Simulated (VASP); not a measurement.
# CoCN (R3m) in VASP: single point with PBE

Aim: the single point of CoCN with PBE.

Program: VASP 6.6.1. These are calculated values, not measurements. Logs are shortened: lines on timing, memory, paths and dates and some standing lists are left out, and cuts for length are marked.

## 1. The cell of the first run

Symmetry: R3m, No. 160, trigonal system. The conventional cell has a = 2.804 Å, b = 2.804 Å, c = 10.821 Å, α = 90.00°, β = 90.00°, γ = 120.00°. Within 2.6 Å of Co (site symmetry 3m) lie 3 N at 1.99 Å and 3 C at 2.00 Å. Within 1.7 Å of C (site symmetry 3m) lie 1 N at 1.27 Å. N (site symmetry 3m) has 1 C at 1.27 Å within 1.7 Å.

## 2. Single point, PBE

The input, POSCAR:

```
CoCN
1.0
    1.4019882300      0.8094382820      3.6070378002
   -1.4019882300      0.8094382820      3.6070378002
    0.0000000000     -1.6188765640      3.6070378002
Co C N
1 1 1
Direct
    0.9974950000      0.9974950000      0.9974950000
    0.5551223300      0.5551223300      0.5551223300
    0.4381660000      0.4381660000      0.4381660000
```

The input, INCAR.step1:

```
SYSTEM = CoCN
PREC = Accurate
ENCUT = 520
EDIFF = 1E-6
ISMEAR = 0
SIGMA = 0.1
LREAL = .False.
LASPH = .True.
NELM = 120
ALGO = Normal
ISIF = 2
LWAVE = .False.
LCHARG = .True.
LMAXMIX = 4
GGA = PE
NBANDS = 16
GGA_COMPAT = .False.
NEDOS = 2001
LORBIT = 11
```

The input, KPOINTS.step1:

```
regular mesh
0
Gamma
  5 5 5
  0 0 0
```

The input, INCAR.step2:

```
SYSTEM = CoCN
PREC = Accurate
ENCUT = 520
EDIFF = 1E-6
ISMEAR = -5
SIGMA = 0.1
LREAL = .False.
LASPH = .True.
NELM = 120
ALGO = Normal
ISIF = 2
LWAVE = .False.
LCHARG = .False.
LMAXMIX = 4
GGA = PE
LORBIT = 11
NEDOS = 1001
ICHARG = 11
GGA_COMPAT = .False.
```

The input, KPOINTS.step2:

```
regular mesh
0
Gamma
  8 8 8
  0 0 0
```

Potentials or basis: VASP PAW PBE potentials, release 64 (Co, C, N).

Command:

```sh
cat potpaw_PBE.64/Co/POTCAR potpaw_PBE.64/C/POTCAR potpaw_PBE.64/N/POTCAR > POTCAR
cp INCAR.step1 INCAR
cp KPOINTS.step1 KPOINTS
mpirun -np 1 vasp_std > vasp.out
cp INCAR.step2 INCAR
cp KPOINTS.step2 KPOINTS
mpirun -np 1 vasp_std > vasp.out
```

OUTCAR:

```text
SYSTEM = CoCN
   PREC = Accurate
   ENCUT = 520
   EDIFF = 1E-6
   ISMEAR = -5
   LREAL = .False.
   LASPH = .True.
   NELM = 120
   ISIF = 2
   GGA = PE
   LORBIT = 11
   ICHARG = 11

 ion  position               nearest neighbor table
   1  0.997  0.997  0.997-   3 1.99   3 1.99   3 1.99   2 2.00   2 2.00   2 2.00
   2  0.555  0.555  0.555-   3 1.27   1 2.00   1 2.00   1 2.00
   3  0.438  0.438  0.438-   2 1.27   1 1.99   1 1.99   1 1.99

  LATTYP: Found a trigonal (rhomboedric) cell.
 ALAT       =     3.9536670347
 COS(alpha) =     0.7485112584

  Lattice vectors:

 A1 = (   1.4019882300,   0.8094382820,   3.6070378002)
 A2 = (  -1.4019882300,   0.8094382820,   3.6070378002)
 A3 = (   0.0000000000,  -1.6188765640,   3.6070378002)

Analysis of symmetry for initial positions (statically):
=====================================================================
 Subroutine PRICEL returns:
 Original cell was already a primitive cell.

 Routine SETGRP: Setting up the symmetry group for a
 trigonal (rhombohedral) supercell.

 Subroutine GETGRP returns: Found  6 space group operations
 (whereof  6 operations were pure point group operations)
 out of a pool of 12 trial point group operations.

The static configuration has the point symmetry C_3v.

Analysis of symmetry for dynamics (positions and initial velocities):
=====================================================================
 Subroutine PRICEL returns:
 Original cell was already a primitive cell.

 Routine SETGRP: Setting up the symmetry group for a
 trigonal (rhombohedral) supercell.

 Subroutine GETGRP returns: Found  6 space group operations
 (whereof  6 operations were pure point group operations)
 out of a pool of 12 trial point group operations.

The dynamic configuration has the point symmetry C_3v.

 Subroutine INISYM returns: Found  6 space group operations
 (whereof  6 operations are pure point group operations),
 and found     1 'primitive' translations

----------------------------------------------------------------------------------------

                                     Primitive cell

  volume of cell :      24.5601

  direct lattice vectors                    reciprocal lattice vectors
     1.401988230  0.809438282  3.607037800     0.356636375  0.205904107  0.092411932
    -1.401988230  0.809438282  3.607037800    -0.356636375  0.205904107  0.092411932
     0.000000000 -1.618876564  3.607037800     0.000000000 -0.411808214  0.092411932

  length of vectors
     3.953667035  3.953667035  3.953667035     0.422049725  0.422049725  0.422049725

  position of ions in fractional coordinates (direct lattice)
     0.997495000  0.997495000  0.997495000
     0.555122330  0.555122330  0.555122330
[... 104 lines left out ...]
  Thomas-Fermi vector in A             =   2.590588
   LORBIT       =     11    0 simple, 1 ext, 2 COOP (PROOUT), +10 PAW based schemes
   GGA     = PE    functional components
   LHFCALC =     F    Hartree Fock is set to
   AEXX    =    0.0000 exact exchange contribution
   IVDW    =     0    specifies the selected vdW correction
   LEPSILON=     F    determine dielectric tensor
   LRPA    =     F    only Hartree local field effects (RPA)
 non-spin polarized calculation
 Fermi weights with tetrahedron method with Bloechl corrections
  energy-cutoff  :      520.00
  volume of cell :       24.56
 maximum number of plane-waves:       678
 NGX is ok and might be reduce to    30

 number of electron      17.9999997 magnetization

 Free energy of the ion-electron system (eV)
  ---------------------------------------------------
  ext. energy  EPLUGINS =         0.00000000
  ---------------------------------------------------
  free energy    TOTEN  =       -23.52106306 eV

  energy without entropy =      -23.52106306  energy(sigma->0) =      -23.52106306

 E-fermi :   8.2184     XC(G=0): -12.7371

 val. band max:        8.3047367512   @ k =  -0.3750   0.2500   0.2500
 cond. band min:       8.1220308853   @ k =   0.2500   0.0000  -0.0000
 fundamental gap:     -0.1827058658
 Fermi energy:         8.2184243378

 k-point     1 :       0.0000    0.0000    0.0000
  band No.  band energies     occupation
      1     -11.2967      2.00000
      2      -0.9865      2.00000
      3      -0.2395      2.00000
      4       4.8333      2.00000
      5       4.8333      2.00000
      6       6.0377      2.00000
      7       6.0377      2.00000
      8       6.8037      2.00000
      9       6.8538      2.00000
     10       6.8538      2.00000
     11      14.7042      0.00000
     12      14.7042      0.00000
     13      18.4718      0.00000
[... 354 lines left out ...]
  band No.  band energies     occupation
      1     -10.4914      2.00000
      2      -2.1596      2.00000
      3       1.3982      2.00000
      4       2.6328      2.00000
      5       3.5627      2.00000
      6       5.9229      2.00000
      7       6.6237      2.00000
      8       6.9736      2.00000
      9       7.8684      2.00348
     10       8.7608     -0.05211
     11      12.3051      0.00000
     12      12.5604      0.00000
     13      18.6194      0.00000

 [... further k-points ...]

------------------------ aborting loop because EDIFF is reached ----------------------------------------

  FORCE on cell =-STRESS in cart. coord.  units (eV):
  Direction    XX          YY          ZZ          XY          YZ          ZX
  --------------------------------------------------------------------------------------
  -------------------------------------------------------------------------------------
  Total       -0.1039231     -0.1039231     -0.2473121      0.0000000      0.0000000      0.0000000
  in kB       -6.7794181     -6.7794181    -16.1334004      0.0000000      0.0000000      0.0000000
  external PRESSURE =      -9.8974122 kB  Pullay stress =       0.0000000 kB

 VOLUME and BASIS-vectors are now :
 -----------------------------------------------------------------------------
  energy-cutoff  :      520.00
  volume of cell :       24.56
      direct lattice vectors                 reciprocal lattice vectors
     1.401988230  0.809438282  3.607037800     0.356636375  0.205904107  0.092411932
    -1.401988230  0.809438282  3.607037800    -0.356636375  0.205904107  0.092411932
     0.000000000 -1.618876564  3.607037800     0.000000000 -0.411808214  0.092411932

 POSITION                                       TOTAL-FORCE (eV/Angst)
 -----------------------------------------------------------------------------------
      0.00000      0.00000     10.79401         0.000000     -0.000000      0.018604
      0.00000      0.00000      6.00704         0.000000      0.000000     -0.006951
      0.00000      0.00000      4.74144         0.000000     -0.000000     -0.011653
 -----------------------------------------------------------------------------------
    total drift:                                0.000000      0.000000     -0.011479

  FREE ENERGIE OF THE ION-ELECTRON SYSTEM (eV)
  ---------------------------------------------------
  free  energy   TOTEN  =       -23.5210630593 eV

  energy  without entropy=      -23.5210630593  energy(sigma->0) =      -23.52106306

 total charge

# of ion       s       p       d       tot
------------------------------------------
    1        0.417   0.634   7.422   8.473
    2        0.895   1.599   0.000   2.494
    3        1.260   2.593   0.000   3.853
--------------------------------------------------
tot          2.571   4.826   7.422  14.820
```

OSZICAR.step1:

```text
N       E                     dE             d eps       ncg     rms          rms(c)
DAV:   1     0.767019939669E+02    0.76702E+02   -0.86694E+03   640   0.126E+03
DAV:   2    -0.239075924896E+02   -0.10061E+03   -0.89502E+02   712   0.260E+02
DAV:   3    -0.293046123870E+02   -0.53970E+01   -0.52872E+01   736   0.650E+01
DAV:   4    -0.293904820596E+02   -0.85870E-01   -0.85806E-01   784   0.868E+00
DAV:   5    -0.293923978401E+02   -0.19158E-02   -0.19157E-02   752   0.117E+00    0.249E+01
DAV:   6    -0.454264862813E+02   -0.16034E+02   -0.59213E+01   856   0.190E+02    0.507E+01
DAV:   7    -0.239326725391E+02    0.21494E+02   -0.27773E+01   776   0.135E+02    0.679E+00
DAV:   8    -0.235337075027E+02    0.39897E+00   -0.30574E+00   840   0.284E+01    0.269E+00
DAV:   9    -0.235323420567E+02    0.13654E-02   -0.26207E-01   712   0.488E+00    0.135E+00
DAV:  10    -0.235250578073E+02    0.72842E-02   -0.18254E-02   824   0.172E+00    0.234E-01
DAV:  11    -0.235249903317E+02    0.67476E-04   -0.16971E-03   736   0.505E-01    0.115E-01
DAV:  12    -0.235250440609E+02   -0.53729E-04   -0.11555E-04   768   0.132E-01    0.295E-02
DAV:  13    -0.235250496610E+02   -0.56000E-05   -0.92205E-06   848   0.419E-02    0.147E-02
DAV:  14    -0.235250495063E+02    0.15469E-06   -0.10200E-06   616   0.177E-02
   1 F= -.23525050E+02 E0= -.23522411E+02  d E =-.527711E-02
```

Run time: 37 s. Hardware: 1 thread of Intel Xeon 8481C, shared host; peak memory 0.17 GiB.

What came out:

```
Valence electrons inside the program's atomic spheres : Co 8.47; C 2.49; N 3.85
```

Caveat: the k points lie up to 0.53 Å⁻¹ apart; the run has no spin polarisation. Spin polarisation is off, so any magnetic state and its effect on volume and gap are missing.
